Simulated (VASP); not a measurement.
# ZnAu (Cmmm) in VASP: a series of runs, part 2 of 2

VASP 6.6.1.

## 3. Single point, PBEsol

INCAR reads:

```
SYSTEM = ZnAu
PREC = Accurate ; ENCUT = 500
EDIFF = 1E-6 ; ISMEAR = -1
SIGMA = 0.05 ; LREAL = .False.
LASPH = .True. ; NELM = 120
ALGO = Normal ; ISIF = 2
LWAVE = .False. ; LCHARG = .False.
GGA = PS ; NBANDS = 18
GGA_COMPAT = .False.
```

KPOINTS reads:

```
Automatic mesh
0
Gamma
  7 7 7
  0 0 0
```

POSCAR reads:

```
ZnAu
1.0
    3.1470000000      0.0314700000      0.0000000000
    0.0314700000      3.1470000000      0.0000000000
    0.0000000000      0.0000000000      3.1470000000
Au Zn
1 1
Direct
    0.0000000000      0.0000000000      0.0000000000
    0.5000000000      0.5000000000      0.5000000000
```

Potentials or basis: VASP PAW PBE potentials, release 64 (Au, Zn).

Started as:

```
> cat potpaw_PBE.64/Au/POTCAR potpaw_PBE.64/Zn/POTCAR > POTCAR
> mpirun -np 1 vasp_std > vasp.out
```

OUTCAR:

```text
SYSTEM = ZnAu
   PREC = Accurate
   ENCUT = 500
   EDIFF = 1E-6
   ISMEAR = -1
   LREAL = .False.
   LASPH = .True.
   NELM = 120
   ISIF = 2
   GGA = PS

 ion  position               nearest neighbor table
   1  0.000  0.000  0.000-   2 2.71   2 2.71   2 2.71   2 2.71   2 2.74   2 2.74   2 2.74   2 2.74

   2  0.500  0.500  0.500-   1 2.71   1 2.71   1 2.71   1 2.71   1 2.74   1 2.74   1 2.74   1 2.74

  LATTYP: Found a base centered orthorhombic cell.
 ALAT       =     4.4060247800
 B/A-ratio  =     1.0202020202
 C/A-ratio  =     0.7142492739

  Lattice vectors:

 A1 = (  -0.0314700000,  -3.1470000000,   0.0000000000)
 A2 = (   3.1470000000,   0.0314700000,   0.0000000000)
 A3 = (   0.0000000000,   0.0000000000,   3.1470000000)

Analysis of symmetry for initial positions (statically):
=====================================================================
 Subroutine PRICEL returns:
 Original cell was already a primitive cell.

 Routine SETGRP: Setting up the symmetry group for a
 base centered orthorhombic supercell.

 Subroutine GETGRP returns: Found  8 space group operations
 (whereof  8 operations were pure point group operations)
 out of a pool of  8 trial point group operations.

The static configuration has the point symmetry D_2h.

Analysis of symmetry for dynamics (positions and initial velocities):
=====================================================================
 Subroutine PRICEL returns:
 Original cell was already a primitive cell.

 Routine SETGRP: Setting up the symmetry group for a
 base centered orthorhombic supercell.

 Subroutine GETGRP returns: Found  8 space group operations
 (whereof  8 operations were pure point group operations)
 out of a pool of  8 trial point group operations.

The dynamic configuration has the point symmetry D_2h.

 Subroutine INISYM returns: Found  8 space group operations
 (whereof  8 operations are pure point group operations),
 and found     1 'primitive' translations

----------------------------------------------------------------------------------------

                                     Primitive cell

  volume of cell :      31.1635

  direct lattice vectors                    reciprocal lattice vectors
     3.147000000  0.031470000  0.000000000     0.317794728 -0.003177947  0.000000000
     0.031470000  3.147000000  0.000000000    -0.003177947  0.317794728  0.000000000
     0.000000000  0.000000000  3.147000000     0.000000000  0.000000000  0.317762949

  length of vectors
     3.147157346  3.147157346  3.147000000     0.317810618  0.317810618  0.317762949

  position of ions in fractional coordinates (direct lattice)
     0.000000000  0.000000000  0.000000000
     0.500000000  0.500000000  0.500000000

  ion indices of the primitive-cell ions
   primitive index   ion index
                 1           1
                 2           2

----------------------------------------------------------------------------------------

 KPOINTS: Automatic mesh

Automatic generation of k-mesh.
 Grid dimensions read from file:
 generate k-points for:    7    7    7

 Generating k-lattice:

  Cartesian coordinates                     Fractional coordinates (reciprocal lattice)
     0.045399247 -0.000453992  0.000000000     0.142857143  0.000000000  0.000000000
    -0.000453992  0.045399247  0.000000000     0.000000000  0.142857143  0.000000000
     0.000000000  0.000000000  0.045394707     0.000000000  0.000000000  0.142857143

  Length of vectors
     0.045401517  0.045401517  0.045394707

  Shift w.r.t. Gamma in fractional coordinates (k-lattice)
     0.000000000  0.000000000  0.000000000

 Subroutine IBZKPT returns following result:
 ===========================================

 Found     64 irreducible k-points:

 Following reciprocal coordinates:
            Coordinates               Weight
  0.000000  0.000000  0.000000      1.000000
  0.142857 -0.000000  0.000000      4.000000
  0.285714 -0.000000  0.000000      4.000000
  0.428571 -0.000000  0.000000      4.000000
  0.142857  0.142857  0.000000      2.000000
  0.285714  0.142857  0.000000      4.000000
[... 16 lines left out ...]
  0.428571  0.142857  0.142857      8.000000
 -0.428571  0.142857  0.142857      8.000000
 [... further k-points ...]
   k-points           NKPTS =     64   k-points in BZ     NKDIM =     64   number of bands    NBANDS=     18
   number of dos      NEDOS =    301   number of ions     NIONS =      2
   total plane-waves  NPLWV =  13824
   dimension x,y,z NGX =    24 NGY =   24 NGZ =   24
   dimension x,y,z NGXF=    48 NGYF=   48 NGZF=   48
   ions per type =               1   1
   NGX,Y,Z   is equivalent  to a cutoff of  12.68, 12.68, 12.68 a.u.
   NGXF,Y,Z  is equivalent  to a cutoff of  25.36, 25.36, 25.36 a.u.
 SYSTEM =  ZnAu
   PREC   = accura    normal or accurate (medium, high low for compatibility)
   ISTART =      0    job   : 0-new  1-cont  2-samecut
   ICHARG =      2    charge: 1-file 2-atom 10-const
   ISPIN  =      1    spin polarized calculation?
   LNONCOLLINEAR =      F non collinear calculations
   LSORBIT =      F    spin-orbit coupling
   LASPH  =      T    aspherical Exc in radial PAW
   ENCUT  =  500.0 eV  36.75 Ry    6.06 a.u.   5.74  5.74  5.74*2*pi/ulx,y,z
   NELM   =    120;   NELMIN=  2; NELMDL= -5     # of ELM steps
   EDIFF  = 0.1E-05   stopping-criterion for ELM
   LREAL  =      F    real-space projection
   EDIFFG = 0.1E-04   stopping-criterion for IOM
   NSW    =      0    number of steps for IOM
   IBRION =     -1    ionic relax: 0-MD 1-quasi-New 2-CG
   NFREE  =      0    steps in history (QN), initial steepest desc. (CG)
   ISIF   =      2    stress and relaxation
   ISYM   =      2    0-nonsym 1-usesym 2-fastsym
   POTIM  = 0.5000    time-step for ionic-motion
   TEBEG  =    0.0;   TEEND  =   0.0 temperature during run
   PSTRESS=    0.0 pullay stress
   NELECT =      23.0000    total number of electrons
   NUPDOWN=      -1.0000    fix difference up-down
   EMIN   =  10.00;   EMAX   =-10.00  energy-range for DOS
   EFERMI =   0.00;   METHOD = LEGACY
   ISMEAR =    -1;   SIGMA  =   0.05  broadening in eV -4-tet -1-fermi 0-gaus
   EFERMI_NEDOS =   21; number of points for ismear=-14 and -15
   IALGO  =     38    algorithm
   IMIX   =      4    mixing-type and parameters
     AMIX     =   0.40;   BMIX     =  1.00
     AMIX_MAG =   1.60;   BMIX_MAG =  1.00
  volume/ion in A,a.u.               =      15.58       105.15
  Fermi-wavevector in a.u.,A,eV,Ry     =   1.479455  2.795765 29.780268  2.188788
  Thomas-Fermi vector in A             =   2.593611
   LORBIT       =      0    0 simple, 1 ext, 2 COOP (PROOUT), +10 PAW based schemes
   GGA     = PS    functional components
   LHFCALC =     F    Hartree Fock is set to
   AEXX    =    0.0000 exact exchange contribution
   IVDW    =     0    specifies the selected vdW correction
   LEPSILON=     F    determine dielectric tensor
   LRPA    =     F    only Hartree local field effects (RPA)
 non-spin polarized calculation
  energy-cutoff  :      500.00
  volume of cell :       31.16
 maximum number of plane-waves:       802
   NGX = 11   NGY = 11   NGZ = 11

 number of electron      22.9999998 magnetization

 Free energy of the ion-electron system (eV)
  ---------------------------------------------------
  ext. energy  EPLUGINS =         0.00000000
  ---------------------------------------------------
  free energy    TOTEN  =        -5.96196369 eV

  energy without entropy =       -5.95672945  energy(sigma->0) =       -5.95934657

 E-fermi :   7.0761     XC(G=0): -12.5363

 val. band max:        7.0536285456   @ k =   0.2857   0.2857   0.4286
 cond. band min:       7.1409589539   @ k =  -0.2857   0.1429   0.0000
 fundamental gap:      0.0873304082
 Fermi energy:         7.0761435673

 k-point     1 :       0.0000    0.0000    0.0000
  band No.  band energies     occupation
      1      -3.7518      2.00000
      2      -1.1895      2.00000
      3      -1.1875      2.00000
      4      -0.5174      2.00000
      5      -0.4871      2.00000
      6      -0.4568      2.00000
[... 10 lines left out ...]
     17      19.0373      0.00000
     18      24.9906      0.00000
[... 463 lines left out ...]
 k-point    24 :      -0.4286    0.1429    0.1429
  band No.  band energies     occupation
      1      -1.0509      2.00000
      2      -0.7484      2.00000
      3      -0.6970      2.00000
      4      -0.5980      2.00000
      5      -0.4984      2.00000
      6       0.0873      2.00000
[... 10 lines left out ...]
     17      20.9826      0.00000
     18      21.8082      0.00000

 [... further k-points ...]

------------------------ aborting loop because EDIFF is reached ----------------------------------------

  FORCE on cell =-STRESS in cart. coord.  units (eV):
  Direction    XX          YY          ZZ          XY          YZ          ZX
  --------------------------------------------------------------------------------------
  -------------------------------------------------------------------------------------
  Total       -0.4872468     -0.4872468     -0.5107291     -0.1001852      0.0000000      0.0000000
  in kB      -25.0502912    -25.0502912    -26.2575602     -5.1507140      0.0000000      0.0000000
  external PRESSURE =     -25.4527142 kB  Pullay stress =       0.0000000 kB

 VOLUME and BASIS-vectors are now :
 -----------------------------------------------------------------------------
  energy-cutoff  :      500.00
  volume of cell :       31.16
      direct lattice vectors                 reciprocal lattice vectors
     3.147000000  0.031470000  0.000000000     0.317794728 -0.003177947  0.000000000
     0.031470000  3.147000000  0.000000000    -0.003177947  0.317794728  0.000000000
     0.000000000  0.000000000  3.147000000     0.000000000  0.000000000  0.317762949

 POSITION                                       TOTAL-FORCE (eV/Angst)
 -----------------------------------------------------------------------------------
      0.00000      0.00000      0.00000        -0.000000      0.000000      0.000000
      1.58923      1.58923      1.57350         0.000000      0.000000      0.000000
 -----------------------------------------------------------------------------------
    total drift:                                0.000000      0.000000     -0.000000

  FREE ENERGIE OF THE ION-ELECTRON SYSTEM (eV)
  ---------------------------------------------------
  free  energy   TOTEN  =        -5.9619636920 eV

  energy  without entropy=       -5.9567294482  energy(sigma->0) =       -5.95934657
```

OSZICAR:

```text
N       E                     dE             d eps       ncg     rms          rms(c)
DAV:   1     0.125097892382E+03    0.12510E+03   -0.11116E+04  2400   0.160E+03
DAV:   2    -0.123706939953E+01   -0.12633E+03   -0.12034E+03  2360   0.304E+02
DAV:   3    -0.648975906770E+01   -0.52527E+01   -0.52139E+01  2584   0.674E+01
DAV:   4    -0.653412823063E+01   -0.44369E-01   -0.44356E-01  2482   0.549E+00
DAV:   5    -0.653458987790E+01   -0.46165E-03   -0.46164E-03  2472   0.603E-01    0.872E+00
DAV:   6    -0.600100561348E+01    0.53358E+00   -0.15477E+00  2474   0.144E+01    0.537E+00
DAV:   7    -0.597212025088E+01    0.28885E-01   -0.34977E-02  3084   0.340E+00    0.288E+00
DAV:   8    -0.596194388528E+01    0.10176E-01   -0.84987E-03  2418   0.965E-01    0.129E-01
DAV:   9    -0.596195852148E+01   -0.14636E-04   -0.39459E-04  2734   0.262E-01    0.648E-02
DAV:  10    -0.596196357052E+01   -0.50490E-05   -0.32948E-05  2786   0.632E-02    0.186E-02
DAV:  11    -0.596196369196E+01   -0.12145E-06   -0.38957E-06  2412   0.296E-02
   1 F= -.59619637E+01 E0= -.59593466E+01  d E =-.523424E-02
```

Run time: 11 s. Hardware: 1 thread of Intel Xeon Platinum 8488C (Sapphire Rapids), shared host; peak memory 0.16 GiB.

Results:

| Property | Result |
| --- | --- |
| Free energy | -5.9620 eV |
| Pressure | -2.5 GPa |
| Band gap on the k mesh | zero (an odd number of electrons rules out a gap without spin polarisation) |

Stress tensor (GPa, compression positive):
```
-2.51 -0.52  0.00
-0.52 -2.51  0.00
 0.00  0.00 -2.63
```

Caveat: the PAW data sets were made with another functional, which shifts forces and pressure a little; spin-orbit coupling is left out, which moves the levels of the heavy elements.

The gap in the log of VASP goes by the Fermi energy; the results here count the filled bands.